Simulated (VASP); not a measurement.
## Yb: single point with PBE

Yb:

```
Yb
1.0
     0.00000    4.43024    4.43024
     4.43024    0.00000    4.43024
     4.43024    4.43024    0.00000
Yb
2
Direct
  0.00000 0.00000 0.00000
  0.25000 0.25000 0.25000
```

This isn't the form of Yb at room conditions, which is fcc.

```yaml
Program: VASP 6.6.1
Task: single point
Functional: PBE
Potentials_or_basis: VASP PAW PBE potentials, release 64 (Yb)
Cutoff: 520 eV
k_mesh: 11 × 11 × 11
Occupations: fermi-dirac, width 0.0612256 eV
Spin: no spin polarisation
Dipole_correction: no
Further_INCAR_settings: ALGO = Normal; EDIFF = 1e-07; NBANDS = 31
```

| Item | Value |
| --- | --- |
| Pressure | -0.1 GPa |
| Band gap on the k mesh | zero (bands 24 and 25 overlap by 1.01 eV) |

Levels at points of the mesh, in eV from the Fermi level:
```csv
k point,band 21,band 22,band 23,band 24,band 25,band 26,band 27,band 28
"(0.00, 0.00, 0.00)",-0.37,-0.37,-0.37,0.90,0.90,0.90,1.18,1.18
```

Wall time 7.1 min on 1 thread of AMD EPYC 9R45 96-Core Processor (Zen 5), on a shared host, peak memory 0.45 GiB.

Caveat: spin-orbit coupling is left out, which moves the levels of the heavy elements. Spin polarisation is off, so any magnetic state and its effect on volume and gap are missing.
